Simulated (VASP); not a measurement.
Wanted: the native input for a VASP 6.6.1 run.

- Task: single point
- Functional: PBEsol
- Dispersion: D3(BJ)
- Potentials or basis: VASP PAW PBE potentials, release 64 (Se, W_sv, S)
- Cutoff: 400 eV
- k mesh: 12 × 12 × 1
- Occupations: gaussian, width 0.04 eV
- Spin: no spin polarisation
- Dipole correction: yes
- Further INCAR settings: ALGO = Normal; EDIFF = 1e-06; NBANDS = 20; NELMDL = -8

The structure of WSeS lies in POSCAR:

```
WSeS
1.0
    3.1525916667      0.0000000000      0.0000000000
   -1.5762958334      2.7302244712      0.0000000000
    0.0000000000      0.0000000000     24.5400000000
Se W S
1 1 1
Direct
    0.0000000000      0.0000000000      0.5569043565
    0.3333333333      0.6666666667      0.6269725894
    0.0000000000      0.0000000000      0.6901824866
```

The input as run:

INCAR

```
SYSTEM = WSeS
PREC = Accurate
ENCUT = 400
EDIFF = 1E-6
ISMEAR = 0
SIGMA = 0.04
LREAL = .FALSE.
LASPH = .TRUE.
NELM = 120
ALGO = Normal
ISIF = 2
LWAVE = .FALSE.
LCHARG = .TRUE.
LDIPOL = .TRUE.
IDIPOL = 3
DIPOL = 0.5 0.5 0.625
GGA = PS
IVDW = 12
LELF = .TRUE.
LVHAR = .TRUE.
LVACPOTAV = .TRUE.
NBANDS = 20
GGA_COMPAT = .FALSE.
NELMDL = -8
```

KPOINTS

```
regular mesh
0
G
  12 12 1
  0 0 0
```

Potentials or basis: VASP PAW PBE potentials, release 64 (Se, W_sv, S).

Command:

```bash
$ cat potpaw_PBE.64/Se/POTCAR potpaw_PBE.64/W_sv/POTCAR potpaw_PBE.64/S/POTCAR > POTCAR
$ mpirun -np 1 vasp_std > vasp.out
```

Results of the run:

```
Largest force              : 0.150 eV/Å
Band gap on the k mesh     : 1.76 eV (least direct gap 2.07 eV)
Dispersion energy per atom : -0.277 eV
```

Caveat: the PAW data sets were made with another functional, which shifts forces and pressure a little; spin-orbit coupling is left out, which moves the levels of the heavy elements.

Wall time 2.2 min on 1 thread of Intel(R) Xeon(R) Platinum 8259CL CPU @ 2.50GHz (Skylake/Cascade Lake), on a shared host, peak memory 0.32 GiB.
